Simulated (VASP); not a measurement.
Crystal: VN2.

```xyz
6
Lattice="-2.1507 2.1507 2.4914 2.1507 -2.1507 2.4914 2.1507 2.1507 -2.4914" Properties=species:S:1:pos:R:3 pbc="T T T"
V     0.0000    0.0000    1.2457
V     0.0000    0.0000    3.7370
N     2.6459    0.4951    0.0000
N     1.6556    0.4951    2.4914
N    -0.4951    1.6556    2.4914
N     0.4951    1.6556    0.0000
```

Program: VASP 6.6.1. Alike in all runs: task single point; no spin polarisation; cell as given; k mesh 12 × 12 × 12; cutoff (eV) 520; smearing gaussian 0.1 eV.

**Question.** Order these runs on this cell by their pressure, lowest first.
A. level PBE; potentials or basis VASP PAW PBE potentials, release 64 (V_sv, N)
B. level r2SCAN; potentials or basis VASP PAW PBE potentials, release 64 (V_sv, N)
C. level LDA; potentials or basis VASP PAW LDA potentials, release 64 (V_sv, N)

**Answer.** C (-18.5 GPa), B (-4.9 GPa), A (-0.2 GPa).

Caveats: the run has no spin polarisation; the cell stands under tension (at least some runs); the stress differs along the axes, from -9 to -3 GPa (at least some runs); the PAW data sets were made with another functional, which shifts forces and pressure a little (at least some runs).

Wall time of the runs with 6 atoms in the input: PBE single point, 2.2 min; LDA single point, 2.4 min; r2SCAN single point, 8.5 min. They ran on one MPI rank of AMD EPYC 9R45 (Zen 5). Launch command: `mpirun -np 1 vasp_std > vasp.out`. Each time covers all that its run computed. The hosts were shared with other jobs.
